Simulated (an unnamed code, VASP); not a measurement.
# One calculation of Cd3Si, two programs

The input INCAR:

```
  PREC = Accurate
  ENCUT = 500
  EDIFF = 1E-7
  ISMEAR = 0
  SIGMA = 0.1
  LREAL = False
  LASPH = True
  NELM = 120
  ALGO = Normal
  ISIF = 3
  LWAVE = False
  LCHARG = False
  GGA = PE
  IBRION = 2
  NSW = 90
  EDIFFG = -0.04
  GGA_COMPAT = False
  NELMIN = 4
```

The input KPOINTS:

```
Automatic mesh
0
Gamma
  6 6 4
```

POSCAR

```
Cd3Si
1.0
    4.6263087320      0.0000000000      0.0000000000
   -2.3131543660      4.0065008878      0.0000000000
    0.0000000000      0.0000000000      4.8825887897
Cd Si
3 1
Direct
    0.0000000000      0.0000000000      0.5000000000
    0.3333333333      0.6666666667      0.0000000000
    0.6666666667      0.3333333333      0.0000000000
    0.0000000000      0.0000000000      0.0000000000
```

Input for the unnamed code:

```yaml
crystal:
  lattice:
    - [4.626308732, 0.0, 0.0]
    - [-2.313154366, 4.0065008878, 0.0]
    - [0.0, 0.0, 4.8825887897]
  atoms:
    - { symbol: Cd, position: [0.0, 0.0, 0.5] }
    - { symbol: Cd, position: [0.3333333333, 0.6666666667, 0.0] }
    - { symbol: Cd, position: [0.6666666667, 0.3333333333, 0.0] }
    - { symbol: Si, position: [0.0, 0.0, 0.0] }
basis:
  ecutwfc: 420
kpoints:
  mp_grid: { grid: [6, 6, 4] }
hamiltonian:
  xc: pbe
scf:
  occupations: { method: gaussian, width: 0.1 }
  lower_state_search: "off"
output:
  forces: true
  stress: true
  eigenvalues: true
relax:
  adjacent_minimum: "off"
  f_tol: 0.04
  max_steps: 70
  cell: { stress_tol: 0.4 }
```

Alike in both runs: task relaxation of cell and atoms; functional PBE; k mesh 6 × 6 × 4; occupations gaussian, width 0.1 eV; no spin polarisation.

|  | VASP | unnamed code |
| --- | --- | --- |
| version | VASP 6.6.1 | unnamed code |
| potentials or method | VASP PAW PBE potentials, release 64 (Cd, Si), cutoff 500 eV | scalar-relativistic, plane waves, PAW |
| valence electrons in the cell | 40 | 64 |

VASP gave:

```
gap on the k mesh at the Fermi level, each at its own relaxed structure (eV) : none
relaxed volume (Å³/atom)                                                     : 28.42
relaxed cell length with the largest relative difference (Å)                 : 5.271
```

Task: Estimate the unnamed code's values.

Result: gap on the k mesh at the Fermi level, each at its own relaxed structure (eV): none; relaxed volume (Å³/atom): 28.38; relaxed cell length with the largest relative difference (Å): 5.266.

A gap of «none» marks a metal or a gap that the smearing closes. VASP's potentials hold 40 valence electrons a cell and the unnamed code's 64, so a difference there can come from the potentials and not from the codes.

Noted on VASP's run: the volume moved by over 15 %.
